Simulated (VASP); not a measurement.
Set up this calculation in VASP 6.6.1, as the native input.

- Task: single point
- Functional: PBE
- Potentials or basis: VASP PAW PBE potentials, release 64 (Ag, Os)
- Cutoff: 600 eV
- k mesh: 5 × 5 × 5
- Occupations: gaussian, width 0.2 eV
- Spin: no spin polarisation
- Dipole correction: no
- Further INCAR settings: ALGO = Normal; EDIFF = 1e-06; NBANDS = 28

The structure of Ag3Os lies in POSCAR:

```
Ag3Os
1.0
    4.0592897543      0.0000000000      0.0000000000
    0.0000000000      4.0592897543      0.0000000000
    0.0000000000      0.0000000000      4.0592897543
Ag Os
3 1
Direct
    0.0000000000      0.5000000000      0.5000000000
    0.5000000000      0.0000000000      0.5000000000
    0.5000000000      0.5000000000      0.0000000000
    0.0000000000      0.0000000000      0.0000000000
```

The cell was generated, and may not be a known phase.

The input as run:

INCAR

```
SYSTEM = Ag3Os
PREC     = Accurate       ! precision mode
ENCUT    = 600            ! plane-wave cutoff, eV
EDIFF    = 1E-6           ! SCF threshold, eV
ISMEAR   = 0              ! smearing method
SIGMA    = 0.2            ! smearing width, eV
LREAL    = .FALSE.        ! projectors in reciprocal space
LASPH    = .TRUE.         ! aspherical terms in the spheres
NELM     = 120            ! most SCF steps
ALGO     = Normal         ! electronic algorithm
ISIF     = 2              ! what is computed and relaxed
LWAVE    = .FALSE.        ! write WAVECAR
LCHARG   = .FALSE.        ! write CHGCAR
GGA      = PE             ! functional
NBANDS   = 28             ! bands
GGA_COMPAT= .FALSE.
```

KPOINTS

```
Automatic mesh
0
G
  5 5 5
  0 0 0
```

Potentials or basis: VASP PAW PBE potentials, release 64 (Ag, Os).

The run is started by

```sh
$ cat potpaw_PBE.64/Ag/POTCAR potpaw_PBE.64/Os/POTCAR > POTCAR
$ mpirun -np 1 vasp_std > vasp.out
```

It gave:

- Pressure: -0.2 GPa
- Band gap on the k mesh: zero (an odd number of electrons rules out a gap without spin polarisation)

Caveat: spin-orbit coupling is left out, which moves the levels of the heavy elements.

It took 22 s on 1 thread of Intel Xeon 8481C (shared host), peak memory 0.19 GiB.
